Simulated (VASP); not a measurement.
Crystal: TlVSe3.

```
V Tl Se
1.0
     5.00614    0.00000    0.00000
     0.00000    5.00614    0.00000
     0.00000    0.00000    5.00614
V Tl Se
1 1 3
Cartesian
  0.0000 0.0000 0.0000
  2.5031 2.5031 2.5031
  2.5031 0.0000 0.0000
  0.0000 2.5031 0.0000
  0.0000 0.0000 2.5031
```

* Program: VASP 6.6.1
* Task: relaxation of cell and atoms
* Functional: PBE
* Potentials or basis: VASP PAW PBE potentials, release 64 (V_sv, Tl_d, Se)
* Cutoff: 600 eV
* k mesh: 8 × 8 × 8
* Occupations: gaussian, width 0.1 eV
* Spin: no spin polarisation

At the start: pressure -2.4 GPa; volume 25.09 Å³/atom.

Task: Where does the relaxation end?

Result: Over 4 steps the energy falls by 7.6 meV/atom and the volume is 24.04 Å³/atom (-4.2 %); space group Pm-3m (No. 221, to 0.05 Å).

The path:
```csv
step,energy change (eV),largest force (eV/Å),pressure (GPa),volume (Å³)
1,0.0000,0.0000,-2.39,125.46
2,-0.0350,0.0000,0.73,118.79
3,-0.0380,0.0000,-0.07,120.32
4,-0.0380,0.0000,-0.02,120.19
```

Final structure:
```
CELL_PARAMETERS angstrom
4.93497 0.00000 0.00000
0.00000 4.93497 0.00000
0.00000 0.00000 4.93497
ATOMIC_POSITIONS crystal
V 0.00000 0.00000 0.00000
Tl 0.50000 0.50000 0.50000
Se 0.50000 0.00000 0.00000
Se 0.00000 0.50000 0.00000
Se 0.00000 0.00000 0.50000
```

Caveat: the run has no spin polarisation.

Cost: a run of the PBE cell relaxation behind this (5 atoms in its input) needed 2.6 min of wall time on one MPI rank of Intel Xeon 6975P-C (Granite Rapids). Launch command: `mpirun -np 1 vasp_std > vasp.out`. The host was shared with other jobs, which can slow a run.
